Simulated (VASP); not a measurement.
La8Ga8O25 (a cell with a defect), 41 atoms in the cell. The cell holds a defect, 41 atoms: a = 7.729 Å, b = 7.729 Å, c = 7.729 Å, α = 90.00°, β = 90.00°, γ = 90.00°. 

- Program: VASP 6.6.1
- Task: single point
- Functional: PBEsol
- Potentials or basis: VASP PAW PBE potentials, release 64 (La, Ga_d, O)
- Cutoff: 520 eV
- k mesh: 1 × 1 × 1, shifted
- Occupations: fermi-dirac, width 0.05 eV
- Spin: no spin polarisation
- Dipole correction: no
- Further INCAR settings: LREAL = Auto; ALGO = Normal; EDIFF = 1e-06; NBANDS = 197; ISYM = -1

Potentials or basis: VASP PAW PBE potentials, release 64 (La, Ga_d, O).

The run is started by

```console
$ cat potpaw_PBE.64/La/POTCAR potpaw_PBE.64/Ga_d/POTCAR potpaw_PBE.64/O/POTCAR > POTCAR
$ mpirun -np 1 vasp_std > vasp.out
```

Hardware: 1 thread of Intel(R) Xeon(R) Platinum 8488C (Sapphire Rapids) (shared host).

Problem. How long does it take, and how much memory?

Solution. Wall time 5.3 min on 1 thread of Intel(R) Xeon(R) Platinum 8488C (Sapphire Rapids), on a shared host, peak memory 0.53 GiB. Counts: scf iterations 23, k points 1.
